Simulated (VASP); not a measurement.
GaP, 2 atoms in the cell. The cell holds a slab with vacuum, 2 atoms: a = 3.687 Å, b = 3.687 Å, c = 28.000 Å, α = 90.00°, β = 90.00°, γ = 120.00°. 

| Property | Result |
| --- | --- |
| Program | VASP 6.6.1 |
| Task | single point |
| Functional | PBE |
| Dispersion | D3(BJ) |
| Potentials or basis | VASP PAW PBE potentials, release 64 (Ga_d, P) |
| Cutoff | 400 eV |
| k mesh | 9 × 9 × 1 |
| Occupations | gaussian, width 0.02 eV |
| Spin | no spin polarisation |
| Dipole correction | yes |
| Further INCAR settings | ALGO = Normal; EDIFF = 1e-06; NBANDS = 16; NELMDL = -8 |

Potentials or basis: VASP PAW PBE potentials, release 64 (Ga_d, P).

Launch:

```sh
$ cat potpaw_PBE.64/Ga_d/POTCAR potpaw_PBE.64/P/POTCAR > POTCAR
$ mpirun -np 1 vasp_std > vasp.out
```

Hardware: 1 thread of Intel Xeon 8481C, on a shared host.

Estimate the wall time of this run.

Wall time 76 s on 1 thread of Intel Xeon 8481C, on a shared host, peak memory 0.34 GiB. Counts: scf iterations 27, k points 12.
